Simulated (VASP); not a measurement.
# Sn: single point with PBE

Crystal: Sn.

```xyz
1
Lattice="-1.7265 1.7755 2.3383 1.7265 -1.7755 2.3383 1.7265 1.7755 -2.3383" Properties=species:S:1:pos:R:3 pbc="T T T"
Sn    0.0000    0.0000    0.0000
```

```
Program             : VASP 6.6.1
Task                : single point
Functional          : PBE
Potentials or basis : VASP PAW PBE potentials, release 64 (Sn_d)
Cutoff              : 520 eV
k mesh              : 11 × 11 × 11
Occupations         : gaussian, width 0.025 eV
Spin                : no spin polarisation
```

The pressure is -1.1 GPa and the band gap on the k mesh is zero (bands 7 and 8 overlap by 8.80 eV).

Stress tensor (GPa, compression positive):
```
-0.30  0.00  0.00
 0.00 -2.29  0.00
 0.00  0.00 -0.60
```

Levels at points of the mesh, in eV from the Fermi level:
| k point | band 5 | band 6 | band 7 | band 8 | band 9 | band 10 |
| --- | --- | --- | --- | --- | --- | --- |
| (0.00, 0.00, 0.00) | -21.48 | -10.78 | 7.02 | 7.16 | 7.57 | 10.60 |

It took 62 s on 1 thread of Intel(R) Xeon(R) Platinum 8259CL CPU @ 2.50GHz (Skylake/Cascade Lake) (shared host), peak memory 0.21 GiB.

Caveat: spin-orbit coupling is left out, which moves the levels of the heavy elements.
